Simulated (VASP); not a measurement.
# Si3Br (I4/mmm) in VASP: relaxation of cell and atoms with PBE

Aim: the relaxation of cell and atoms of Si3Br with PBE.

Program: VASP 6.6.1. These are calculated values, not measurements. Logs are shortened: lines on timing, memory, paths and dates and some standing lists are left out, and cuts for length are marked.

**1. The cell of the first run**

Symmetry: I4/mmm, No. 139, tetragonal system. Conventional cell: a = 3.669 Å, b = 3.669 Å, c = 12.448 Å, α = 90.00°, β = 90.00°, γ = 90.00°. Within 3.4 Å of Si (site symmetry 4/mmm) lie 4 Br at 2.59 Å. Si (site symmetry -4m2) has 4 Si at 2.59 Å within 3.4 Å. Br (site symmetry 4/mmm) has 4 Si at 2.59 Å within 3.4 Å.

The cell was generated, and may not be a known phase.

**2. Relaxation of cell and atoms, PBE**

INCAR

```
PREC = Accurate
ENCUT = 500
EDIFF = 1E-7
ISMEAR = 0
SIGMA = 0.1
LREAL = False
LASPH = True
NELM = 120
ALGO = Normal
ISIF = 3
LWAVE = False
LCHARG = False
GGA = PE
IBRION = 2
NSW = 100
EDIFFG = -0.01
GGA_COMPAT = False
NELMIN = 4
```

KPOINTS

```
Automatic mesh
0
Gamma
  18 18 18
```

POSCAR

```
Si3Br
1.0
   -1.8347499421      1.8347499421      6.2238379492
    1.8347499421     -1.8347499421      6.2238379492
    1.8347499421      1.8347499421     -6.2238379492
Si Br
3 1
Direct
    0.5000000000      0.5000000000      0.0000000000
    0.7500000000      0.2500000000      0.5000000000
    0.2500000000      0.7500000000      0.5000000000
    0.0000000000      0.0000000000      0.0000000000
```

Potentials or basis: VASP PAW PBE potentials, release 64 (Si, Br).

Started as:

```sh
$ cat potpaw_PBE.64/Si/POTCAR potpaw_PBE.64/Br/POTCAR > POTCAR
$ mpirun -np 1 vasp_std > vasp.out
```

OUTCAR:

```text
PREC = Accurate
   ENCUT = 500
   EDIFF = 1E-7
   ISMEAR = 0
   LREAL = False
   LASPH = True
   NELM = 120
   ISIF = 3
   GGA = PE
   IBRION = 2
   NSW = 100
   EDIFFG = -0.01
   NELMIN = 4

 ion  position               nearest neighbor table
   1  0.500  0.500  0.000-   4 2.59   4 2.59   4 2.59   4 2.59
   2  0.750  0.250  0.500-   3 2.59   3 2.59   3 2.59   3 2.59
   3  0.250  0.750  0.500-   2 2.59   2 2.59   2 2.59   2 2.59
   4  0.000  0.000  0.000-   1 2.59   1 2.59   1 2.59   1 2.59

  LATTYP: Found a body centered tetragonal cell.
 ALAT       =     3.6694998842
 C/A-ratio  =     3.3921995616

  Lattice vectors:

 A1 = (  -1.8347499421,   1.8347499421,   6.2238379492)
 A2 = (   1.8347499421,  -1.8347499421,   6.2238379492)
 A3 = (   1.8347499421,   1.8347499421,  -6.2238379492)

Analysis of symmetry for initial positions (statically):
=====================================================================
 Subroutine PRICEL returns:
 Original cell was already a primitive cell.

 Routine SETGRP: Setting up the symmetry group for a
 body centered tetragonal supercell.

 Subroutine GETGRP returns: Found 16 space group operations
 (whereof 16 operations were pure point group operations)
 out of a pool of 16 trial point group operations.

The static configuration has the point symmetry D_4h.

Analysis of symmetry for dynamics (positions and initial velocities):
=====================================================================
 Subroutine PRICEL returns:
 Original cell was already a primitive cell.

 Routine SETGRP: Setting up the symmetry group for a
 body centered tetragonal supercell.

 Subroutine GETGRP returns: Found 16 space group operations
 (whereof 16 operations were pure point group operations)
 out of a pool of 16 trial point group operations.

The dynamic configuration has the point symmetry D_4h.

 Subroutine INISYM returns: Found 16 space group operations
 (whereof 16 operations are pure point group operations),
 and found     1 'primitive' translations

----------------------------------------------------------------------------------------

                                     Primitive cell

  volume of cell :      83.8054

  direct lattice vectors                    reciprocal lattice vectors
    -1.834749942  1.834749942  6.223837949     0.000000000  0.272516700  0.080336282
     1.834749942 -1.834749942  6.223837949     0.272516700  0.000000000  0.080336282
     1.834749942  1.834749942 -6.223837949     0.272516700  0.272516700  0.000000000

  length of vectors
     6.743053723  6.743053723  6.743053723     0.284111369  0.284111369  0.385396813

  position of ions in fractional coordinates (direct lattice)
     0.500000000  0.500000000  0.000000000
     0.750000000  0.250000000  0.500000000
     0.250000000  0.750000000  0.500000000
     0.000000000  0.000000000  0.000000000

  ion indices of the primitive-cell ions
   primitive index   ion index
                 1           1
                 2           2
                 3           3
                 4           4

----------------------------------------------------------------------------------------

 KPOINTS: Automatic mesh

Automatic generation of k-mesh.
 Grid dimensions read from file:
 generate k-points for:   18   18   18

 Generating k-lattice:

  Cartesian coordinates                     Fractional coordinates (reciprocal lattice)
     0.000000000  0.015139817  0.004463127     0.055555556 -0.000000000  0.000000000
     0.015139817  0.000000000  0.004463127    -0.000000000  0.055555556  0.000000000
     0.015139817  0.015139817  0.000000000     0.000000000  0.000000000  0.055555556

  Length of vectors
     0.015783965  0.015783965  0.021410934

  Shift w.r.t. Gamma in fractional coordinates (k-lattice)
     0.000000000  0.000000000  0.000000000

 Subroutine IBZKPT returns following result:
 ===========================================

 Found    480 irreducible k-points:

 Following reciprocal coordinates:
            Coordinates               Weight
  0.000000  0.000000  0.000000      1.000000
  0.055556 -0.000000  0.000000      8.000000
  0.111111 -0.000000  0.000000      8.000000
  0.166667  0.000000  0.000000      8.000000
  0.222222  0.000000  0.000000      8.000000
  0.277778 -0.000000  0.000000      8.000000
[... 16 lines left out ...]
 -0.277778  0.055556 -0.000000     16.000000
 -0.222222  0.055556 -0.000000     16.000000
 [... further k-points ...]
   k-points           NKPTS =    480   k-points in BZ     NKDIM =    480   number of bands    NBANDS=     13
   number of dos      NEDOS =    301   number of ions     NIONS =      4
   total plane-waves  NPLWV = 125000
   dimension x,y,z NGX =    50 NGY =   50 NGZ =   50
   dimension x,y,z NGXF=   100 NGYF=  100 NGZF=  100
   ions per type =               3   1
   NGX,Y,Z   is equivalent  to a cutoff of  12.33, 12.33, 12.33 a.u.
   NGXF,Y,Z  is equivalent  to a cutoff of  24.65, 24.65, 24.65 a.u.
 SYSTEM =  unknown system
   PREC   = accura    normal or accurate (medium, high low for compatibility)
   ISTART =      0    job   : 0-new  1-cont  2-samecut
   ICHARG =      2    charge: 1-file 2-atom 10-const
   ISPIN  =      1    spin polarized calculation?
   LNONCOLLINEAR =      F non collinear calculations
   LSORBIT =      F    spin-orbit coupling
   LASPH  =      T    aspherical Exc in radial PAW
   ENCUT  =  500.0 eV  36.75 Ry    6.06 a.u.  12.29 12.29 12.29*2*pi/ulx,y,z
   NELM   =    120;   NELMIN=  4; NELMDL= -5     # of ELM steps
   EDIFF  = 0.1E-06   stopping-criterion for ELM
   LREAL  =      F    real-space projection
   EDIFFG = -.1E-01   stopping-criterion for IOM
   NSW    =    100    number of steps for IOM
   IBRION =      2    ionic relax: 0-MD 1-quasi-New 2-CG
   NFREE  =      1    steps in history (QN), initial steepest desc. (CG)
   ISIF   =      3    stress and relaxation
   ISYM   =      2    0-nonsym 1-usesym 2-fastsym
   POTIM  = 0.5000    time-step for ionic-motion
   TEBEG  =    0.0;   TEEND  =   0.0 temperature during run
   PSTRESS=    0.0 pullay stress
   NELECT =      19.0000    total number of electrons
   NUPDOWN=      -1.0000    fix difference up-down
   EMIN   =  10.00;   EMAX   =-10.00  energy-range for DOS
   EFERMI =   0.00;   METHOD = LEGACY
   ISMEAR =     0;   SIGMA  =   0.10  broadening in eV -4-tet -1-fermi 0-gaus
   EFERMI_NEDOS =   21; number of points for ismear=-14 and -15
   IALGO  =     38    algorithm
   IMIX   =      4    mixing-type and parameters
     AMIX     =   0.40;   BMIX     =  1.00
     AMIX_MAG =   1.60;   BMIX_MAG =  1.00
  volume/ion in A,a.u.               =      20.95       141.39
  Fermi-wavevector in a.u.,A,eV,Ry     =   0.998241  1.886402 13.558000  0.996485
  Thomas-Fermi vector in A             =   2.130451
   LORBIT       =      0    0 simple, 1 ext, 2 COOP (PROOUT), +10 PAW based schemes
   GGA     = PE    functional components
   LHFCALC =     F    Hartree Fock is set to
   AEXX    =    0.0000 exact exchange contribution
   IVDW    =     0    specifies the selected vdW correction
   LEPSILON=     F    determine dielectric tensor
   LRPA    =     F    only Hartree local field effects (RPA)
 conjugate gradient relaxation of ions
 non-spin polarized calculation
 Gauss-broadening in eV      SIGMA  =   0.10
  energy-cutoff  :      500.00
  volume of cell :       83.81
 maximum number of plane-waves:      2157
 NGX is ok and might be reduce to    50

 number of electron      18.9999999 magnetization

 Free energy of the ion-electron system (eV)
  ---------------------------------------------------
  ext. energy  EPLUGINS =         0.00000000
  ---------------------------------------------------
  free energy    TOTEN  =       -14.75788311 eV

  energy without entropy =      -14.75104779  energy(sigma->0) =      -14.75446545

 E-fermi :   6.0050     XC(G=0):  -9.7641

 val. band max:        6.0020804484   @ k =  -0.2222   0.3889   0.1111
 cond. band min:       6.0064298093   @ k =  -0.3333  -0.3333   0.2778
 fundamental gap:      0.0043493609
 Fermi energy:         6.0050353657

 k-point     1 :       0.0000    0.0000    0.0000
  band No.  band energies     occupation
      1     -11.7773      2.00000
      2      -4.6237      2.00000
      3      -0.5516      2.00000
      4       0.1355      2.00000
      5       0.4465      2.00000
      6       0.4465      2.00000
      7       4.7306      2.00000
      8       4.7306      2.00000
      9       4.9719      2.00000
     10       5.1050      2.00000
     11       7.7729      0.00000
     12       8.0173      0.00000
     13      10.4341      0.00000

 k-point     2 :       0.0556   -0.0000    0.0000
  band No.  band energies     occupation
      1     -11.7622      2.00000
      2      -4.5962      2.00000
      3      -0.5331      2.00000
      4      -0.4062      2.00000
      5       0.4674      2.00000
      6       0.9877      2.00000
      7       4.0247      2.00000
      8       4.7621      2.00000
      9       4.9778      2.00000
     10       5.7045      1.99998
     11       7.8489      0.00000
     12       8.0921      0.00000
     13      10.4441      0.00000
[... 321 lines left out ...]
 k-point    23 :      -0.2778    0.0556   -0.0000
  band No.  band energies     occupation
      1     -11.4474      2.00000
      2      -3.9798      2.00000
      3      -2.7778      2.00000
      4       0.1331      2.00000
      5       0.6709      2.00000
      6       0.7451      2.00000
      7       3.4960      2.00000
      8       4.6996      2.00000
      9       5.2337      2.00000
     10       6.9031      0.00000
     11       7.5623      0.00000
     12       7.8813      0.00000
     13       8.3012      0.00000

 k-point    24 :      -0.2222    0.0556   -0.0000
  band No.  band energies     occupation
      1     -11.5464      2.00000
      2      -4.1669      2.00000
      3      -2.3248      2.00000
      4      -0.0499      2.00000
      5       0.5173      2.00000
      6       1.4435      2.00000
      7       3.0208      2.00000
      8       4.5855      2.00000
      9       5.1660      2.00000
     10       7.4553      0.00000
     11       7.5613      0.00000
     12       8.1139      0.00000
     13       8.4215      0.00000

 [... further k-points ...]

------------------------ aborting loop because EDIFF is reached ----------------------------------------

  FORCE on cell =-STRESS in cart. coord.  units (eV):
  Direction    XX          YY          ZZ          XY          YZ          ZX
  --------------------------------------------------------------------------------------
  -------------------------------------------------------------------------------------
  Total        0.0234960      0.0234960     -0.0233209      0.0000000      0.0000000      0.0000000
  in kB        0.4491931      0.4491931     -0.4458446      0.0000000      0.0000000      0.0000000
  external PRESSURE =       0.1508472 kB  Pullay stress =       0.0000000 kB

 VOLUME and BASIS-vectors are now :
 -----------------------------------------------------------------------------
  energy-cutoff  :      500.00
  volume of cell :       83.81
      direct lattice vectors                 reciprocal lattice vectors
    -1.834749942  1.834749942  6.223837949     0.000000000  0.272516700  0.080336282
     1.834749942 -1.834749942  6.223837949     0.272516700  0.000000000  0.080336282
     1.834749942  1.834749942 -6.223837949     0.272516700  0.272516700  0.000000000

 POSITION                                       TOTAL-FORCE (eV/Angst)
 -----------------------------------------------------------------------------------
      0.00000      0.00000      6.22384         0.000000      0.000000     -0.000000
      0.00000      1.83475      3.11192        -0.000000     -0.000000     -0.000000
      1.83475      0.00000      3.11192         0.000000     -0.000000      0.000000
      0.00000      0.00000      0.00000         0.000000      0.000000     -0.000000
 -----------------------------------------------------------------------------------
    total drift:                               -0.000000     -0.000000      0.000000

  FREE ENERGIE OF THE ION-ELECTRON SYSTEM (eV)
  ---------------------------------------------------
  free  energy   TOTEN  =       -14.7578831056 eV

  energy  without entropy=      -14.7510477876  energy(sigma->0) =      -14.75446545

 reached required accuracy - stopping structural energy minimisation
```

Run time: 13 min. Hardware: 1 thread of Intel Xeon 6975P-C (Granite Rapids), shared host; peak memory 0.71 GiB.

What came out:

| Quantity | Value |
| --- | --- |
| Free energy | -14.7579 eV |
| Pressure after relaxing | 0.0 GPa |
| Band gap on the k mesh | zero (an odd number of electrons rules out a gap without spin polarisation) |

Stress tensor (GPa, compression positive):
```
 0.04  0.00  0.00
 0.00  0.04  0.00
 0.00  0.00 -0.04
```

Final structure:
```
Si Br
1.0
    -1.83475    1.83475    6.22384
     1.83475   -1.83475    6.22384
     1.83475    1.83475   -6.22384
Si Br
3 1
Direct
  0.50000 0.50000 0.00000
  0.75000 0.25000 0.50000
  0.25000 0.75000 0.50000
  0.00000 0.00000 0.00000
```

Levels at points of the mesh, in eV from the Fermi level:
| k point | band 6 | band 7 | band 8 | band 9 | band 10 | band 11 | band 12 | band 13 |
| --- | --- | --- | --- | --- | --- | --- | --- | --- |
| (0.00, 0.00, 0.00) | -5.56 | -1.27 | -1.27 | -1.03 | -0.90 | 1.77 | 2.01 | 4.43 |
| (0.50, 0.00, 0.00) | -4.64 | -2.16 | -0.77 | -0.27 | 0.16 | 0.61 | 1.25 | 1.42 |
| (0.50, 0.50, 0.00) | -5.86 | -5.21 | -4.35 | -3.60 | -0.13 | 0.38 | 1.16 | 4.21 |
| (0.50, 0.50, 0.50) | -5.06 | -2.29 | -1.13 | -1.13 | -1.05 | 1.33 | 2.81 | 3.30 |

Caveat: an odd number of electrons without spin polarisation forces a metal; a magnetic or distorted state may lie lower.
